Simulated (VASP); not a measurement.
Here is a VASP 6.6.1 calculation.

The input INCAR:

```
ALGO = Normal ; EDIFF = 1E-6
ENCUT = 520 ; GGA = PS
GGA_COMPAT = F ; ISIF = 2
ISMEAR = 0 ; LASPH = T
LCHARG = F ; LORBIT = 11
LORBMOM = T ; LREAL = F
LSORBIT = T ; LWAVE = F
MAGMOM = 0 0 0 0 0 0 0 0 0 0 0 0 ; NBANDS = 50
NELM = 150 ; PREC = Accurate
SIGMA = 0.01
```

File KPOINTS:

```
k-points
0
Gamma
  8 8 4
```

File POSCAR:

```
GaN
1.0
    3.2144003414      0.0000000000      0.0000000000
   -1.6072001707      2.7837523536      0.0000000000
    0.0000000000      0.0000000000      5.1598360706
Ga N
2 2
Direct
    0.3333333333      0.6666666667     -0.0020444721
    0.6666666667      0.3333333333      0.4979555279
    0.3333333333      0.6666666667      0.3770444721
    0.6666666667      0.3333333333      0.8770444721
```

Potentials or basis: VASP PAW PBE potentials, release 64 (Ga_d, N).

The run is started by

```bash
$ cat potpaw_PBE.64/Ga_d/POTCAR potpaw_PBE.64/N/POTCAR > POTCAR
$ mpirun -np 1 vasp_ncl > vasp.out
```

**Question.** What does it give for the net moment?

**Answer.** 0.00 μB per cell.

**Question.** What does it give for the pressure?

**Answer.** -2.9 GPa.

Stress tensor (GPa, compression positive):
```
-4.25  0.00  0.00
 0.00 -4.25  0.00
 0.00  0.00 -0.07
```

Caveat: the cell differs from its parent crystal (film at in-plane strain +0.01); the PAW data sets were made with another functional, which shifts forces and pressure a little.

Time and hardware: the PBEsol single point with spin-orbit coupling behind this (4 atoms in its input) took 2 min of wall time on one MPI rank of Intel Xeon Platinum 8559C (Emerald Rapids). The host was shared with other jobs, which can slow a run.
